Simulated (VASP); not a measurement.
Set up this calculation in VASP 6.6.1, as the native input.

```yaml
Task: single point
Functional: PBEsol
Potentials_or_basis: VASP PAW PBE potentials, release 64 (H, Br)
Cutoff: 520 eV
k_mesh: 6 × 6 × 8
Occupations: gaussian, width 0.02 eV
Spin: no spin polarisation
Dipole_correction: no
Further_INCAR_settings: ALGO = Normal; EDIFF = 1e-06; NBANDS = 16
```

The structure of HBr lies in POSCAR:

```
HBr
1.0
    5.3642241396      0.0000000000      0.0000000000
    0.0000000000      5.3642241396      0.0000000000
    0.0000000000      0.0000000000      3.3440171223
H Br
2 2
Direct
    0.0000000000      0.0000000000      0.0000000000
    0.5000000000      0.5000000000      0.5000000000
    0.0000000000      0.0000000000      0.5000000000
    0.5000000000      0.5000000000      0.0000000000
```

One way to write it, as run:

INCAR

```
SYSTEM = HBr
PREC = Accurate
ENCUT = 520
EDIFF = 1E-6
ISMEAR = 0
SIGMA = 0.02
LREAL = .False.
LASPH = .True.
NELM = 80
ALGO = Normal
ISIF = 2
LWAVE = .False.
LCHARG = .False.
GGA = PS
NBANDS = 16
```

KPOINTS

```
Automatic mesh
0
Gamma
  6 6 8
  0 0 0
```

Potentials or basis: VASP PAW PBE potentials, release 64 (H, Br).

Run with:

```bash
$ cat potpaw_PBE.64/H/POTCAR potpaw_PBE.64/Br/POTCAR > POTCAR
$ mpirun -np 1 vasp_std > vasp.out
```

Results of the run:

```
Pressure               : 0.0 GPa
Band gap on the k mesh : 1.35 eV
```

Caveat: the PAW data sets were made with another functional, which shifts forces and pressure a little.

It took 21 s on 1 thread of Intel(R) Xeon(R) 6975P-C (Granite Rapids) (shared host), peak memory 0.23 GiB.
